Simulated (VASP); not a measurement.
# Al4Ru3 in VASP: further runs

The runs below take Al4Ru3 through single point, with PBE.

Program: VASP 6.6.1. These are calculated values, not measurements. Logs are shortened: lines on timing, memory, paths and dates and some standing lists are left out, and cuts for length are marked.

## (1) The cell of the first run

Symmetry: P6/mmm, No. 191, hexagonal system. The conventional cell has a = 5.149 Å, b = 5.149 Å, c = 4.712 Å, α = 90.00°, β = 90.00°, γ = 120.00°. Within 3.2 Å of Al (site symmetry 6mm) lie 8 Al at 2.35 to 3.20 Å and 6 Ru at 2.83 Å. Within 3.7 Å of Al (site symmetry -6m2) lie 6 Ru at 2.79 Å and 9 Al at 2.97 to 3.20 Å. Within 3.4 Å of Ru (site symmetry mmm) lie 4 Ru at 2.57 Å and 8 Al at 2.79 to 2.83 Å.

The cell was generated, and may not be a known phase.

## (2) Single point, PBE

INCAR

```
SYSTEM = Al4Ru3
PREC = Accurate ; ENCUT = 500
EDIFF = 1E-6 ; ISMEAR = 0
SIGMA = 0.2 ; LREAL = .FALSE.
LASPH = .TRUE. ; NELM = 120
ALGO = Normal ; ISIF = 2
LWAVE = .FALSE. ; LCHARG = .TRUE.
GGA = PE ; LELF = .TRUE.
LVHAR = .TRUE. ; NBANDS = 36
GGA_COMPAT = .FALSE.
```

KPOINTS

```
Automatic mesh
0
G
  4 4 3
  0 0 0
```

POSCAR

```
Al4Ru3
1.0
    5.1486747891     -0.0000000028      0.0000000000
   -2.5743373921      4.4588831646      0.0000000000
    0.0000000000      0.0000000000      4.7119479246
Al Ru
4 3
Direct
    0.0000000000      0.0000000000      0.2490182467
    0.0000000000      0.0000000000      0.7509817533
    0.3333333333      0.6666666667      0.5000000000
    0.6666666667      0.3333333333      0.5000000000
    0.0000000000      0.5000000000      0.0000000000
    0.5000000000      0.0000000000      0.0000000000
    0.5000000000      0.5000000000      0.0000000000
```

Potentials or basis: VASP PAW PBE potentials, release 64 (Al, Ru_pv).

Started as:

```sh
> cat potpaw_PBE.64/Al/POTCAR potpaw_PBE.64/Ru_pv/POTCAR > POTCAR
> mpirun -np 1 vasp_std > vasp.out
```

OUTCAR:

```text
SYSTEM = Al4Ru3
   PREC = Accurate
   ENCUT = 500
   EDIFF = 1E-6
   ISMEAR = 0
   LREAL = .FALSE.
   LASPH = .TRUE.
   NELM = 120
   ISIF = 2
   GGA = PE

 ion  position               nearest neighbor table
   1  0.000  0.000  0.249-   2 2.35   2 2.37   6 2.83   6 2.83   5 2.83   5 2.83   7 2.83   7 2.83
                             3 3.20   4 3.20   4 3.20   3 3.20   3 3.20   4 3.20
   2  0.000  0.000  0.751-   1 2.35   1 2.37   6 2.83   6 2.83   5 2.83   5 2.83   7 2.83   7 2.83
                             4 3.20   3 3.20   4 3.20   3 3.20   3 3.20   4 3.20
   3  0.333  0.667  0.500-   5 2.79   5 2.79   6 2.79   6 2.79   7 2.79   7 2.79   4 2.97   4 2.97
                             4 2.97   1 3.20   2 3.20   2 3.20   1 3.20   2 3.20   1 3.20
   4  0.667  0.333  0.500-   5 2.79   5 2.79   6 2.79   6 2.79   7 2.79   7 2.79   3 2.97   3 2.97
                             3 2.97   1 3.20   2 3.20   1 3.20   2 3.20   1 3.20   2 3.20
   5  0.000  0.500  0.000-   7 2.57   7 2.57   6 2.57   6 2.57   3 2.79   4 2.79   3 2.79   4 2.79
                             1 2.83   2 2.83   1 2.83   2 2.83
   6  0.500  0.000  0.000-   7 2.57   7 2.57   5 2.57   5 2.57   3 2.79   4 2.79   3 2.79   4 2.79
                             1 2.83   1 2.83   2 2.83   2 2.83
   7  0.500  0.500  0.000-   5 2.57   5 2.57   6 2.57   6 2.57   3 2.79   4 2.79   3 2.79   4 2.79
                             1 2.83   2 2.83   1 2.83   2 2.83

  LATTYP: Found a hexagonal cell.
 ALAT       =     5.1486747891
 C/A-ratio  =     0.9151768402

  Lattice vectors:

 A1 = (   5.1486747891,  -0.0000000028,   0.0000000000)
 A2 = (  -2.5743373921,   4.4588831646,   0.0000000000)
 A3 = (   0.0000000000,   0.0000000000,   4.7119479246)

Analysis of symmetry for initial positions (statically):
=====================================================================
 Subroutine PRICEL returns:
 Original cell was already a primitive cell.

 Routine SETGRP: Setting up the symmetry group for a
 hexagonal supercell.

 Subroutine GETGRP returns: Found 24 space group operations
 (whereof 24 operations were pure point group operations)
 out of a pool of 24 trial point group operations.

The static configuration has the point symmetry D_6h.

Analysis of symmetry for dynamics (positions and initial velocities):
=====================================================================
 Subroutine PRICEL returns:
 Original cell was already a primitive cell.

 Routine SETGRP: Setting up the symmetry group for a
 hexagonal supercell.

 Subroutine GETGRP returns: Found 24 space group operations
 (whereof 24 operations were pure point group operations)
 out of a pool of 24 trial point group operations.

The dynamic configuration has the point symmetry D_6h.

 Subroutine INISYM returns: Found 24 space group operations
 (whereof 24 operations are pure point group operations),
 and found     1 'primitive' translations

----------------------------------------------------------------------------------------

                                     Primitive cell

  volume of cell :     108.1738

  direct lattice vectors                    reciprocal lattice vectors
     5.148674789 -0.000000003  0.000000000     0.194224736  0.112135703  0.000000000
    -2.574337392  4.458883165  0.000000000     0.000000000  0.224271407  0.000000000
     0.000000000  0.000000000  4.711947925     0.000000000  0.000000000  0.212226454

  length of vectors
     5.148674789  5.148674789  4.711947925     0.224271407  0.224271407  0.212226454

  position of ions in fractional coordinates (direct lattice)
     0.000000000  0.000000000  0.249018247
     0.000000000  0.000000000  0.750981753
     0.333333333  0.666666667  0.500000000
     0.666666667  0.333333333  0.500000000
     0.000000000  0.500000000  0.000000000
     0.500000000  0.000000000  0.000000000
     0.500000000  0.500000000  0.000000000

  ion indices of the primitive-cell ions
   primitive index   ion index
                 1           1
                 2           2
                 3           3
                 4           4
                 5           5
                 6           6
                 7           7

----------------------------------------------------------------------------------------

 KPOINTS: Automatic mesh

Automatic generation of k-mesh.
 Grid dimensions read from file:
 generate k-points for:    4    4    3

 Generating k-lattice:

  Cartesian coordinates                     Fractional coordinates (reciprocal lattice)
     0.048556184  0.028033926  0.000000000     0.250000000  0.000000000  0.000000000
     0.000000000  0.056067852  0.000000000     0.000000000  0.250000000  0.000000000
     0.000000000  0.000000000  0.070742151     0.000000000  0.000000000  0.333333333

  Length of vectors
     0.056067852  0.056067852  0.070742151

  Shift w.r.t. Gamma in fractional coordinates (k-lattice)
     0.000000000  0.000000000  0.000000000

[... 75 lines left out ...]
  ---------------------------------------------------
  ext. energy  EPLUGINS =         0.00000000
  ---------------------------------------------------
  free energy    TOTEN  =       -43.46046232 eV

  energy without entropy =      -43.30071902  energy(sigma->0) =      -43.38059067

 E-fermi :   9.4037     XC(G=0): -11.6001

 val. band max:        9.3531344201   @ k =   0.2500  -0.0000   0.3333
 cond. band min:       9.4822843120   @ k =   0.2500   0.2500   0.3333
 fundamental gap:      0.1291498919
 Fermi energy:         9.4036602239

 k-point     1 :       0.0000    0.0000    0.0000
  band No.  band energies     occupation
      1     -33.9943      2.00000
      2     -33.5251      2.00000
      3     -33.5251      2.00000
      4     -33.1951      2.00000
      5     -33.0551      2.00000
      6     -33.0551      2.00000
[... 28 lines left out ...]
     35      13.2866      0.00000
     36      13.3956      0.00000

 k-point     2 :       0.2500   -0.0000    0.0000
  band No.  band energies     occupation
      1     -33.8840      2.00000
      2     -33.5050      2.00000
      3     -33.4417      2.00000
      4     -33.1774      2.00000
      5     -33.0730      2.00000
      6     -33.0551      2.00000
[... 28 lines left out ...]
     35      13.4180      0.00000
     36      14.2731      0.00000

 k-point     3 :       0.5000   -0.0000    0.0000
  band No.  band energies     occupation
      1     -33.7496      2.00000
      2     -33.3751      2.00000
      3     -33.3116      2.00000
      4     -33.2388      2.00000
      5     -33.2366      2.00000
      6     -33.1486      2.00000
[... 28 lines left out ...]
     35      14.2272      0.00000
     36      14.2704      0.00000

 k-point     4 :       0.2500    0.2500    0.0000
  band No.  band energies     occupation
      1     -33.7142      2.00000
      2     -33.4997      2.00000
      3     -33.2925      2.00000
      4     -33.2674      2.00000
      5     -33.1487      2.00000
      6     -33.1020      2.00000
[... 28 lines left out ...]
     35      13.2927      0.00000
     36      13.3020      0.00000

 k-point     5 :       0.0000    0.0000    0.3333
  band No.  band energies     occupation
      1     -33.9941      2.00000
      2     -33.5251      2.00000
      3     -33.5251      2.00000
      4     -33.1961      2.00000
      5     -33.0554      2.00000
      6     -33.0554      2.00000
[... 28 lines left out ...]
     35      12.2759      0.00000
     36      13.3895      0.00000

 k-point     6 :       0.2500   -0.0000    0.3333
  band No.  band energies     occupation
      1     -33.8839      2.00000
      2     -33.5050      2.00000
      3     -33.4417      2.00000
      4     -33.1783      2.00000
      5     -33.0735      2.00000
      6     -33.0555      2.00000
[... 28 lines left out ...]
     35      13.7192      0.00000
     36      13.8577      0.00000

 k-point     7 :       0.5000   -0.0000    0.3333
  band No.  band energies     occupation
      1     -33.7495      2.00000
      2     -33.3750      2.00000
      3     -33.3115      2.00000
      4     -33.2387      2.00000
      5     -33.2366      2.00000
      6     -33.1494      2.00000
[... 28 lines left out ...]
     35      14.4437      0.00000
     36      14.7623      0.00000

 k-point     8 :       0.2500    0.2500    0.3333
  band No.  band energies     occupation
      1     -33.7141      2.00000
      2     -33.4997      2.00000
      3     -33.2924      2.00000
      4     -33.2673      2.00000
      5     -33.1494      2.00000
      6     -33.1026      2.00000
[... 28 lines left out ...]
     35      14.2688      0.00000
     36      15.0373      0.00000

------------------------ aborting loop because EDIFF is reached ----------------------------------------

  FORCE on cell =-STRESS in cart. coord.  units (eV):
  Direction    XX          YY          ZZ          XY          YZ          ZX
  --------------------------------------------------------------------------------------
  -------------------------------------------------------------------------------------
  Total       -0.0769485     -0.0769485     -0.2067011     -0.0000000     -0.0000000     -0.0000000
  in kB       -1.1396949     -1.1396949     -3.0614793     -0.0000000     -0.0000000     -0.0000000
  external PRESSURE =      -1.7802897 kB  Pullay stress =       0.0000000 kB

 VOLUME and BASIS-vectors are now :
 -----------------------------------------------------------------------------
  energy-cutoff  :      500.00
  volume of cell :      108.17
      direct lattice vectors                 reciprocal lattice vectors
     5.148674789 -0.000000003  0.000000000     0.194224736  0.112135703  0.000000000
    -2.574337392  4.458883165  0.000000000     0.000000000  0.224271407  0.000000000
     0.000000000  0.000000000  4.711947925     0.000000000  0.000000000  0.212226454

 POSITION                                       TOTAL-FORCE (eV/Angst)
 -----------------------------------------------------------------------------------
      0.00000      0.00000      1.17336         0.000000      0.000000     -0.047586
      0.00000      0.00000      3.53859         0.000000     -0.000000      0.047586
      0.00000      2.97259      2.35597        -0.000000      0.000000     -0.000000
      2.57434      1.48629      2.35597         0.000000      0.000000      0.000000
     -1.28717      2.22944      0.00000        -0.000000      0.000000      0.000000
      2.57434     -0.00000      0.00000        -0.000000      0.000000      0.000000
      1.28717      2.22944      0.00000        -0.000000      0.000000      0.000000
 -----------------------------------------------------------------------------------
    total drift:                               -0.000000      0.000000     -0.000000

  FREE ENERGIE OF THE ION-ELECTRON SYSTEM (eV)
  ---------------------------------------------------
  free  energy   TOTEN  =       -43.4604623216 eV

  energy  without entropy=      -43.3007190243  energy(sigma->0) =      -43.38059067
```

Run time: 24 s. Hardware: 1 thread of Intel Xeon 8481C, shared host; peak memory 0.23 GiB.

What came out:

```
Free energy            : -43.4605 eV
Pressure               : -0.2 GPa
Largest force          : 0.048 eV/Å
Band gap on the k mesh : zero (bands 27 and 28 overlap by 0.35 eV)
```

Forces on the atoms (eV/Å):
```
Al   0.000  0.000 -0.048
Al   0.000  0.000  0.048
Al   0.000  0.000  0.000
Al   0.000  0.000  0.000
Ru   0.000  0.000  0.000
Ru   0.000  0.000  0.000
Ru   0.000  0.000  0.000
```

Stress tensor (GPa, compression positive):
```
-0.11  0.00  0.00
 0.00 -0.11  0.00
 0.00  0.00 -0.31
```

Levels at points of the mesh, in eV from the Fermi level:
```
           k point  band 23  band 24  band 25  band 26  band 27  band 28  band 29  band 30  band 31  band 32
(0.00, 0.00, 0.00)    -1.80    -1.56    -0.22    -0.22    -0.06     0.31     0.31     1.62     2.73     3.29
(0.50, 0.00, 0.00)    -2.24    -2.09    -1.54    -0.05     0.24     0.37     1.06     1.76     2.40     3.02
```

Caveat: the k points lie up to 0.44 Å⁻¹ apart.

## (3) Single point, PBE

This run uses another cell than the first one, of 15.41 Å³/atom.

INCAR

```
ALGO = Normal ; EDIFF = 1E-6
ENCUT = 500 ; GGA = PE
GGA_COMPAT = F ; ISIF = 2
ISMEAR = 0 ; LASPH = T
LCHARG = F ; LREAL = F
LWAVE = F ; NBANDS = 36
NELM = 120 ; PREC = Accurate
SIGMA = 0.2
```

KPOINTS

```
k-points
0
Gamma
  4 4 4
```

POSCAR

```
Al4Ru3
1.0
    5.1554755160      0.0000000000      0.0000000000
   -2.5777377580      4.4647727654      0.0000000000
    0.0000000000      0.0000000000      4.6850625016
Al Ru
4 3
Direct
    0.0000000000      0.0000000000      0.7510270515
    0.0000000000      0.0000000000      0.2489729485
    0.6666666667      0.3333333333      0.5000000000
    0.3333333333      0.6666666667      0.5000000000
    0.5000000000      0.0000000000      0.0000000000
    0.5000000000      0.5000000000      0.0000000000
    0.0000000000      0.5000000000      0.0000000000
```

Potentials or basis: VASP PAW PBE potentials, release 64 (Al, Ru_pv).

Started as:

```sh
> cat potpaw_PBE.64/Al/POTCAR potpaw_PBE.64/Ru_pv/POTCAR > POTCAR
> mpirun -np 1 vasp_std > vasp.out
```

Wall time 28 s (1 thread of Intel Xeon 8481C, shared host); peak memory 0.24 GiB.

Results (log left out):

```yaml
Free_energy: -43.5240 eV
Pressure: 0.0 GPa
Largest_force: 0.004 eV/Å
Band_gap_on_the_k_mesh: zero (bands 27 and 28 overlap by 0.44 eV)
```

Forces on the atoms (eV/Å):
```
Al   0.000  0.000  0.004
Al   0.000  0.000 -0.004
Al   0.000  0.000  0.000
Al   0.000  0.000  0.000
Ru   0.000  0.000  0.000
Ru   0.000  0.000  0.000
Ru   0.000  0.000  0.000
```

Stress tensor (GPa, compression positive):
```
 0.09  0.00  0.00
 0.00  0.09  0.00
 0.00  0.00 -0.07
```

Levels at points of the mesh, in eV from the Fermi level:
| k point | band 25 | band 26 | band 27 | band 28 | band 29 | band 30 |
| --- | --- | --- | --- | --- | --- | --- |
| (0.00, 0.00, 0.00) | -0.23 | -0.23 | -0.07 | 0.31 | 0.31 | 1.65 |
| (0.50, 0.00, 0.00) | -1.54 | -0.06 | 0.23 | 0.36 | 1.12 | 1.78 |
| (0.00, 0.00, 0.50) | -0.45 | -0.19 | -0.19 | -0.11 | 0.24 | 0.24 |
| (0.50, 0.00, 0.50) | -1.35 | -1.32 | -0.61 | -0.20 | -0.05 | 0.20 |

## (4) Single point, PBE

This run uses another cell than the first one, of 17.26 Å³/atom.

INCAR

```
SYSTEM = Al4Ru3
ALGO = Normal ; EDIFF = 1E-6
ENCUT = 500 ; GGA = PE
GGA_COMPAT = .FALSE. ; ISIF = 2
ISMEAR = 0 ; LASPH = .TRUE.
LCHARG = .FALSE. ; LREAL = .FALSE.
LWAVE = .FALSE. ; NBANDS = 36
NELM = 120 ; PREC = Accurate
SIGMA = 0.2
```

KPOINTS

```
k-points
0
G
  4 4 3
  0 0 0
```

POSCAR

```
Al4Ru3
1.0
    5.3136992295      0.0000000000      0.0000000000
   -2.6568496148      4.6017985208      0.0000000000
    0.0000000000      0.0000000000      4.9423715615
Al Ru
4 3
Direct
    0.5000000000      0.0000000000      0.5000000000
    0.0000000000      0.5000000000      0.5000000000
    0.5000000000      0.5000000000      0.5000000000
    0.0000000000      0.0000000000      0.0000000000
    0.5000000000      0.0000000000      0.0000000000
    0.0000000000      0.5000000000      0.0000000000
    0.5000000000      0.5000000000      0.0000000000
```

Started as:

```sh
> cat potpaw_PBE.64/Al/POTCAR potpaw_PBE.64/Ru_pv/POTCAR > POTCAR
> mpirun -np 1 vasp_std > vasp.out
```

Run time: 29 s. Hardware: 1 thread of Intel Xeon 8481C, shared host; peak memory 0.23 GiB.

Results (log left out):

- Free energy: -40.5504 eV
- Pressure: 0.1 GPa
- Band gap on the k mesh: zero (bands 27 and 28 overlap by 0.48 eV)

Stress tensor (GPa, compression positive):
```
 0.33  0.00  0.00
 0.00  0.33  0.00
 0.00  0.00 -0.22
```

Levels at points of the mesh, in eV from the Fermi level:
```csv
k point,band 22,band 23,band 24,band 25,band 26,band 27,band 28,band 29,band 30,band 31
"(0.00, 0.00, 0.00)",-1.80,-1.80,-0.25,-0.25,-0.16,0.30,0.30,0.54,2.11,2.47
"(0.50, 0.00, 0.00)",-2.03,-1.93,-1.33,-1.30,0.03,0.21,0.60,0.85,1.06,1.37
```

Caveat: the k points lie up to 0.42 Å⁻¹ apart.

## (5) Single point, PBE

This run uses another cell than the first one, of 17.32 Å³/atom.

INCAR

```
SYSTEM = Al4Ru3
  PREC = Accurate
  ENCUT = 500
  EDIFF = 1E-6
  ISMEAR = 0
  SIGMA = 0.2
  LREAL = .False.
  LASPH = .True.
  NELM = 120
  ALGO = Normal
  ISIF = 2
  LWAVE = .False.
  LCHARG = .True.
  GGA = PE
  LELF = .True.
  LVHAR = .True.
  NBANDS = 36
  GGA_COMPAT = .False.
```

KPOINTS

```
regular mesh
0
Gamma
  4 4 3
  0 0 0
```

POSCAR

```
Al4Ru3
1.0
    5.3295782405      0.0000000000      0.0000000000
   -2.6647891202      4.6155501477      0.0000000000
    0.0000000000      0.0000000000      4.9283104086
Al Ru
4 3
Direct
    0.5000000000      0.0000000000      0.5549538021
    0.0000000000      0.5000000000      0.5549538021
    0.5000000000      0.5000000000      0.5549538021
    0.0000000000      0.0000000000      0.0643912694
    0.5000000000      0.0000000000      0.0546201315
    0.0000000000      0.5000000000      0.0546201315
    0.5000000000      0.5000000000      0.0546201315
```

Started as:

```sh
> cat potpaw_PBE.64/Al/POTCAR potpaw_PBE.64/Ru_pv/POTCAR > POTCAR
> mpirun -np 1 vasp_std > vasp.out
```

It took 24 s on 1 thread of Intel Xeon 8481C, shared host; peak memory 0.23 GiB.

It converged, with:

- Free energy: -40.5491 eV
- Pressure: -0.3 GPa
- Largest force: 0.035 eV/Å
- Band gap on the k mesh: zero (bands 27 and 28 overlap by 0.48 eV)

Forces on the atoms (eV/Å):
```
Al   0.000  0.000 -0.002
Al   0.000  0.000 -0.002
Al   0.000  0.000 -0.002
Al   0.000  0.000 -0.035
Ru   0.000  0.000  0.013
Ru   0.000  0.000  0.013
Ru   0.000  0.000  0.013
```

Stress tensor (GPa, compression positive):
```
-0.54  0.00  0.00
 0.00 -0.54  0.00
 0.00  0.00  0.26
```

Levels at points of the mesh, in eV from the Fermi level:
```tsv
k point	band 23	band 24	band 25	band 26	band 27	band 28	band 29	band 30
(0.00, 0.00, 0.00)	-1.81	-0.24	-0.24	-0.17	0.29	0.29	0.59	2.09
(0.50, 0.00, 0.00)	-1.91	-1.31	-1.29	0.03	0.20	0.62	0.88	1.11
```

Caveat: the k points lie up to 0.42 Å⁻¹ apart.

## (6) Overview

| cell | k mesh | gap on the mesh (eV) | pressure (GPa) | largest force (eV/Å) |
| --- | --- | --- | --- | --- |
| a = 5.149, b = 5.149, c = 4.712 Å, angles 90.0, 90.0, 120.0°, 7 atoms, atomic positions A | 4 × 4 × 3 | none | -0.2 | 0.05 |
| a = 5.155, b = 5.155, c = 4.685 Å, angles 90.0, 90.0, 120.0°, 7 atoms, atomic positions A | 4 × 4 × 4 | none | 0.0 | - |
| a = 5.314, b = 5.314, c = 4.942 Å, angles 90.0, 90.0, 120.0°, 7 atoms, atomic positions B | 4 × 4 × 3 | none | 0.1 | - |
| a = 5.330, b = 5.330, c = 4.928 Å, angles 90.0, 90.0, 120.0°, 7 atoms, atomic positions C | 4 × 4 × 3 | none | -0.3 | 0.04 |

Alike in all rows: task single point; level PBE; potentials or basis VASP PAW PBE potentials, release 64 (Al, Ru_pv); no spin polarisation; cutoff (eV) 500; smearing gaussian 0.2 eV.

Caveats: some runs use coarse meshes.

Total energies depend on the potentials used, so only differences within one code and one set of settings carry meaning.

The gap in the log of VASP goes by the Fermi energy; the results here count the filled bands.